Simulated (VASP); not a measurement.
Input of a VASP 6.6.1 run:

Contents of INCAR:

```
SYSTEM = GaP
PREC     = Accurate       ! precision mode
ENCUT    = 400            ! plane-wave cutoff, eV
EDIFF    = 1E-6           ! SCF threshold, eV
ISMEAR   = 0              ! smearing method
SIGMA    = 0.02           ! smearing width, eV
LREAL    = .FALSE.        ! projectors in reciprocal space
LASPH    = .TRUE.         ! aspherical terms in the spheres
NELM     = 120            ! most SCF steps
ALGO     = Normal         ! electronic algorithm
ISIF     = 2              ! what is computed and relaxed
LWAVE    = .FALSE.        ! write WAVECAR
LCHARG   = .FALSE.        ! write CHGCAR
LDIPOL   = .TRUE.       
IDIPOL   = 3            
DIPOL    = 0.5 0.5 0.500
GGA      = CA             ! functional
NBANDS   = 16             ! bands
GGA_COMPAT= .FALSE.      
NELMDL   = -8
```

KPOINTS

```
regular mesh
0
G
  9 9 1
  0 0 0
```

File POSCAR:

```
GaP
1.0
    3.8810000000      0.0000000000      0.0000000000
   -1.9405000000      3.3610445921      0.0000000000
    0.0000000000      0.0000000000     28.0000000000
Ga P
1 1
Direct
    0.3333333333      0.6666666667      0.5127500000
    0.6666666667      0.3333333333      0.4872500000
```

Potentials or basis: VASP PAW LDA potentials, release 64 (Ga_d, P).

The run is started by

```bash
$ cat potpaw_LDA.64/Ga_d/POTCAR potpaw_LDA.64/P/POTCAR > POTCAR
$ mpirun -np 1 vasp_std > vasp.out
```

(1) Estimate the largest force.

(2) What does it give for the band gap on the k mesh?

Answers

(1) 1.129 eV/Å.

(2) 1.52 eV (least direct gap 1.76 eV).

Cost: the LDA single point behind this (2 atoms in its input) took 2.1 min on one MPI rank of Intel Xeon 8481C. The host was shared with other jobs.
